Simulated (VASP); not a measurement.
Input of a VASP 6.6.1 run:

The input INCAR:

```
ALGO     = Normal         # electronic algorithm
EDIFF    = 1E-6           # SCF threshold, eV
ENCUT    = 400            # plane-wave cutoff, eV
GGA      = PS             # functional
GGA_COMPAT= F            
ISIF     = 2              # what is computed and relaxed
ISMEAR   = -1             # smearing method
ISPIN    = 2              # spin polarisation
ISYM     = 0            
LASPH    = T              # aspherical terms in the spheres
LCHARG   = F              # write CHGCAR
LORBIT   = 11             # projections on sites
LREAL    = F              # projectors in reciprocal space
LWAVE    = F              # write WAVECAR
MAGMOM   = 0 0 0 0 0.2 0.2 0 0.2 0 0 0 0.2 0 0 0 0 0 0 0 0 0 0 0 0.2 # initial moments
NBANDS   = 98             # bands
NELECT   = 151.0        
NELM     = 200            # most SCF steps
PREC     = Accurate       # precision mode
SIGMA    = 0.05           # smearing width, eV
```

File KPOINTS:

```
Automatic mesh
0
Gamma
  1 1 1
  0.25 0.25 0.25
```

File POSCAR:

```
Cd6Si6P11H
1.0
   -2.8223920000      2.8223660000      5.2503140000
    2.8223660000     -2.8223920000      5.2503140000
    8.4670830000      8.4670830000    -15.7509850000
Cd Si P H
6 6 11 1
Direct
    0.0041930000      0.0069340000      0.9979490000
    0.0075050000      0.0121730000      0.6685820000
    0.7641720000      0.2765630000      0.1662540000
    0.7644090000      0.2572130000      0.8368380000
    0.7926710000      0.2363120000      0.4994060000
    0.9440620000      0.9708890000      0.3035170000
    0.4910680000      0.4945370000      0.9950050000
    0.4934570000      0.4838950000      0.6692970000
    0.2487530000      0.7432300000      0.1641570000
    0.2401950000      0.7479600000      0.8335480000
    0.4976160000      0.5068580000      0.3317600000
    0.2504170000      0.7429810000      0.4934830000
    0.3815890000      0.4176410000      0.1809960000
    0.3796570000      0.4193570000      0.8477440000
    0.8631000000      0.8317960000      0.1380340000
    0.8612440000      0.8224810000      0.8140130000
    0.8835250000      0.8175030000      0.4852960000
    0.5808530000      0.1073470000      0.6515890000
    0.1739430000      0.6350160000      0.0170260000
    0.1662020000      0.6334420000      0.6854820000
    0.5699100000      0.1276990000      0.3175290000
    0.5745710000      0.1189330000      0.9789640000
    0.1751870000      0.6587740000      0.3503840000
    0.3749420000      0.4299810000      0.5621880000
```

Potentials or basis: VASP PAW PBE potentials, release 64 (Cd, Si, P, H).

The run is started by

```sh
$ cat potpaw_PBE.64/Cd/POTCAR potpaw_PBE.64/Si/POTCAR potpaw_PBE.64/P/POTCAR potpaw_PBE.64/H/POTCAR > POTCAR
$ mpirun -np 1 vasp_std > vasp.out
```

(1) What does it give for the largest force?

(2) Estimate the net moment.

(3) Predict the site moments.

Results:

(1) 0.042 eV/Å.

(2) 0.97 μB per cell.

(3) Cd +0.00, +0.01, +0.02 (each value once); Si +0.00, +0.03, -0.00, +0.15 (each value once); P +0.00, +0.03, +0.01, +0.02, +0.05 (each value once); H +0.00 μB.

Caveat: the k points lie up to 1.02 Å⁻¹ apart, too coarse for converged energies, forces and pressures; the cell carries a net charge on a neutralising background, which shifts energy and pressure; a moment this small can come from the mesh or the smearing; the PAW data sets were made with another functional, which shifts forces and pressure a little.

Time and hardware: the PBEsol single point behind this (24 atoms in its input) took 2.8 min of wall time on one MPI rank of Intel Xeon 8481C. The host was shared with other jobs.
